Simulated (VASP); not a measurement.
Here is a VASP 6.6.1 calculation.

INCAR

```
ALGO = Normal ; EDIFF = 1E-6
ENCUT = 520 ; GGA = PE
ISIF = 2 ; ISMEAR = -1
IVDW = 12 ; LASPH = T
LCHARG = T ; LELF = T
LREAL = Auto ; LVHAR = T
LWAVE = F ; NBANDS = 63
NELM = 100 ; PREC = Accurate
SIGMA = 0.02
```

KPOINTS

```
k-points
0
Gamma
  1 1 1
```

Contents of POSCAR:

```
H5CF
1.0
    7.8568280000      0.0000000000      0.0000000000
    0.0000000000      7.8568280000      0.0000000000
    0.0000000000      0.0000000000      7.8568280000
C H F
5 25 5
Direct
    0.3795042987      0.0860652671      0.5951638498
    0.1569844726      0.7018863083      0.2575085009
    0.5159206743      0.9817957069      0.1818163768
    0.9447833146      0.2559684392      0.6980807013
    1.0619170994      0.1739251515      0.1878493458
    0.2836895500      0.0994930779      0.4973253837
    0.4668041607      0.1857619894      0.6035641865
    0.4309881800     -0.0382469872      0.5831360951
    0.3061286310      0.0783013196      0.7142958965
    0.1894148631      0.6126136400      0.3585543683
    0.1971788106      0.8324479039      0.2758110525
    0.0261174102      0.7037191090      0.2173650740
    0.2317474686      0.6552262567      0.1516769872
    0.5036638195      1.1080425841      0.2317092852
    0.6003695130      0.9071854443      0.2598122296
    0.5902127423      1.0119350965      0.0732102065
    0.3867082237      0.9333537657      0.1453512792
    1.0549550022      0.3176218189      0.7705145130
    0.8551160850      0.2251035660      0.7951682282
    0.9870268256      0.1481641192      0.6288033797
    0.8964304679      0.3494158202      0.6123463566
    1.0955820848      0.2662397599      0.0885344569
    1.1813164295      0.1106171600      0.2470462635
    0.9837303298      0.0661335592      0.1304470456
    0.9816938846      0.2305765126      0.2945336209
    0.1413674832      0.6130718402      0.7409351458
    0.5639044154      0.5561277401      0.1927877255
    0.8716112915      0.7519192224      0.7479608819
    0.4011924405      0.5679263947      0.8559306631
    0.6285615518      0.6934477883     -0.1388091988
    0.0748648182      0.6912076986      0.6840419569
    0.6123590844      0.4894850695      0.2776311254
    0.7601922812      0.7918844602      0.7775275213
    0.2955645714      0.5116314116      0.8370171779
    0.5567386737      0.6560917459     -0.0450945343
```

Potentials or basis: VASP PAW PBE potentials, release 64 (C, H, F).

Run with:

```bash
$ cat potpaw_PBE.64/C/POTCAR potpaw_PBE.64/H/POTCAR potpaw_PBE.64/F/POTCAR > POTCAR
$ mpirun -np 1 vasp_gam > vasp.out
```

Question: What does it give for the pressure?

Answer: 0.9 GPa.

Question: Estimate the band gap on the k mesh.

Answer: 6.50 eV.

Question: Predict the largest force.

Answer: 2.658 eV/Å.

Stress tensor (GPa, compression positive):
```
 0.24 -0.17 -0.67
-0.17  1.30 -0.46
-0.67 -0.46  1.07
```

Caveat: the k points lie up to 0.80 Å⁻¹ apart.

The PBE+D3(BJ) single point behind this (35 atoms in its input) took 49 s of wall time on one MPI rank of Intel Xeon 8481C. The host was shared, so the time is rough.
